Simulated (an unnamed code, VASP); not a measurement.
CaGe4N: VASP beside the unnamed code

```
Ca Ge N
1.0
     5.23605    0.00000    0.00000
    -2.61802    4.53455    0.00000
     0.00000    0.00000    4.91026
Ca Ge N
1 4 1
Direct
  0.00000 0.00000 0.00000
  0.33333 0.66667 0.00000
  0.66667 0.33333 0.00000
  0.33333 0.66667 0.50000
  0.66667 0.33333 0.50000
  0.00000 0.00000 0.50000
```

Alike in both runs: task relaxation of cell and atoms; functional PBE; k mesh 6 × 6 × 4; occupations gaussian, width 0.1 eV; no spin polarisation.

|  | VASP | unnamed code |
| --- | --- | --- |
| version | VASP 6.6.1 | unnamed code |
| potentials or method | VASP PAW PBE potentials, release 64 (Ca_sv, Ge_d, N) | scalar-relativistic, plane waves, PAW |
| plane-wave cutoff (eV) | 600 | 420 |
| valence electrons in the cell | 71 | 71 |

```csv
,VASP,unnamed code,unnamed code less VASP
"gap on the k mesh at the Fermi level, each at its own relaxed structure (eV)",none,none,-
relaxed volume (Å³/atom),18.89,18.88,-0.012
relaxed length of the cell vector where the two differ most in proportion (Å),5.158,5.156,-0.0017
```

A gap of «none» marks a metal or a gap that the smearing closes.

How long it took:

|  | VASP | unnamed code |
| --- | --- | --- |
| wall time | not given | 55 s |
| run on | 1 core | 1 thread |
| processor | virtual AMD Turin | Intel Xeon at 2.5 GHz (Skylake/Cascade Lake) |
| launch command | `mpirun -np 1 vasp_std > vasp.out` | `dft run input.yaml --threads 1 --pin off --max-ram 2560MiB --backend cpu --events-out ev --progress --plain --runs-dir out` |

Each time is that of a single run on a host shared with other jobs, which can slow it. The unnamed code's time covers its whole relaxation, of 5 steps. The unnamed code was a development build.
